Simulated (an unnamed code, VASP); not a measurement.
## One calculation of BiTe, two programs

```xyz
2
Lattice="2.4227 1.3988 3.3173 -2.4227 1.3988 3.3173 0.0000 -2.7975 3.3173" Properties=species:S:1:pos:R:3 pbc="T T T"
Bi    0.0000    0.0000    4.9759
Te    0.0000    0.0000    0.0000
```

Alike in both runs: task relaxation of cell and atoms; functional RPBE; dispersion D3(BJ); k mesh 7 × 7 × 7; occupations fermi-dirac, width 0.05 eV; no spin polarisation.

|  | VASP | unnamed code |
| --- | --- | --- |
| version | VASP 6.6.1 | unnamed code |
| potentials or method | VASP PAW PBE potentials, release 64 (Bi_d, Te) | unnamed-code PAW |
| plane-wave cutoff (eV) | 600 | 420 |
| valence electrons in the cell | 21 | 31 |

The unnamed code gave:

| Quantity | Value |
| --- | --- |
| gap on the k mesh at the Fermi level, each at its own relaxed structure (eV) | none |
| relaxed volume (Å³/atom) | 21.81 |
| relaxed cell length with the largest relative difference (Å) | 3.520 |

Question: Which values does VASP return?

Answer: gap on the k mesh at the Fermi level, each at its own relaxed structure (eV): none; relaxed volume (Å³/atom): 21.80; relaxed cell length with the largest relative difference (Å): 3.520.

VASP's potentials were made for PBE, not for RPBE. A gap of «none» marks a metal or a gap that the smearing closes. VASP's potentials hold 21 valence electrons a cell and the unnamed code's 31, so a difference there can come from the potentials and not from the codes.

Spin-orbit coupling is off throughout. Noted on VASP's run: the volume moved by over 15 %. Noted on the unnamed code's run: the volume moved by over 15 %; the plane-wave basis is chosen anew once the cell has moved, so the energies of steps on either side of that aren't comparable.

Time and hardware:

- unnamed code: 55 s of wall time on 2 threads of an Intel Xeon at 2.5 GHz (Skylake/Cascade Lake), started by `dft run input.yaml --threads 2 --pin off --max-ram 5632MiB --backend cpu --events-out ev --progress --plain --runs-dir out`.

Each run was timed once on a host shared with other jobs, which can slow it. The unnamed code's time covers its whole relaxation, of 14 steps. The unnamed code was a development build. These times show the scale of the cost.
